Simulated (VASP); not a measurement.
Here is a VASP 6.6.1 calculation.

Contents of INCAR:

```
SYSTEM = BAs
ALGO = Normal
EDIFF = 1E-6
ENCUT = 520
GGA = PE
ISIF = 2
ISMEAR = -1
LASPH = .True.
LCHARG = .False.
LREAL = Auto
LWAVE = .False.
NBANDS = 66
NELM = 100
PREC = Accurate
SIGMA = 0.086
```

KPOINTS

```
k-points
0
Gamma
  2 2 2
  0 0 0
```

POSCAR

```
BAs
1.0
    5.8608740000      0.0000000000      0.0000000000
    0.0000000000      5.8608740000      0.0000000000
    0.0000000000      0.0000000000      8.7913110000
B As
12 12
Direct
   -0.0015004588     -0.0073181918     -0.0010056521
    0.0856462705     -0.0152478965      0.3249579045
   -0.0601033225      0.0294447552      0.6914037053
    0.0352220505      0.5073142675     -0.0620180540
    0.0091262839      0.5544920433      0.3246783102
    0.0064606405      0.5149312202      0.6378570841
    0.4964831184     -0.0173269379      0.0384660490
    0.4913698878     -0.0095878192      0.3243351304
    0.5113752659      0.0072647868      0.6543561023
    0.5280261954      0.5178693485     -0.0288475746
    0.5062545279      0.5607622686      0.3064955841
    0.4665747805      0.4713112754      0.6788794072
    0.2438057873      0.2512302773      0.1628140558
    0.2466120241      0.2518713079      0.5001680637
    0.2505285048      0.2687704940      0.8364471465
    0.2507559453      0.7369347985      0.1654879460
    0.2446877377      0.7401005379      0.5018961336
    0.2519059444      0.7350053934      0.8340836765
    0.7308408268      0.2469199986      0.1639061569
    0.7773779133      0.2576987664      0.4894520283
    0.7521873018      0.2608436899      0.8448143855
    0.7498209311      0.7633107281      0.1616730428
    0.7528247493      0.7488579348      0.5064351608
    0.7412919984      0.7433944152      0.8367540404
```

Potentials or basis: VASP PAW PBE potentials, release 64 (B, As).

Run with:

```sh
$ cat potpaw_PBE.64/B/POTCAR potpaw_PBE.64/As/POTCAR > POTCAR
$ mpirun -np 1 vasp_std > vasp.out
```

(1) What does it give for the pressure?

(2) Estimate the band gap on the k mesh.

## Answers

(1) 4.5 GPa.

(2) zero (band 48 reaches 7.87 eV, above the bottom of band 49 at 6.34 eV).

Caveat: the k points lie up to 0.54 Å⁻¹ apart; forces of over 1 eV/Å act on the atoms, so gaps and moduli don't describe the material at rest.

Time and hardware: the PBE single point behind this (24 atoms in its input) needed 4.4 min of wall time on one MPI rank of Intel Xeon Platinum 8375C (Ice Lake). The host was shared with other jobs.
